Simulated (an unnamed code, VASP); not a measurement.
# MgS in VASP and in the unnamed code

```
Mg S
1.0
     0.00000    5.20330    5.20330
     5.20330    0.00000    5.20330
     5.20330    5.20330    0.00000
Mg S
8 8
Direct
  0.00000 0.00000 0.00000
  0.00000 0.00000 0.50000
  0.00000 0.50000 0.00000
  0.00000 0.50000 0.50000
  0.50000 0.00000 0.00000
  0.50000 0.00000 0.50000
  0.50000 0.50000 0.00000
  0.50000 0.50000 0.50000
  0.25000 0.25000 0.25000
  0.25000 0.25000 0.75000
  0.25000 0.75000 0.25000
  0.25000 0.75000 0.75000
  0.75000 0.25000 0.25000
  0.75000 0.25000 0.75000
  0.75000 0.75000 0.25000
  0.75000 0.75000 0.75000
```

Alike in both runs: task single point; functional PBEsol; k mesh 2 × 2 × 2; occupations fermi-dirac, width 0.02 eV; no spin polarisation.

|  | VASP | unnamed code |
| --- | --- | --- |
| version | VASP 6.6.1 | unnamed code |
| potentials or method | VASP PAW PBE potentials, release 64 (Mg, S), cutoff 600 eV | plane waves, PAW |
| valence electrons in the cell | 64 | 128 |

```csv
,VASP,unnamed code,unnamed code less VASP
gap on the k mesh at the Fermi level (eV),2.68,2.68,-0.001
```

VASP's potentials were made for PBE, not for PBEsol. With one functional, cell and mesh, what is left measures potentials, basis and numerics. VASP's potentials hold 64 valence electrons a cell and the unnamed code's 128, so a difference there can come from the potentials and not from the codes.

The k mesh is coarse, so the values compare programs but aren't converged.
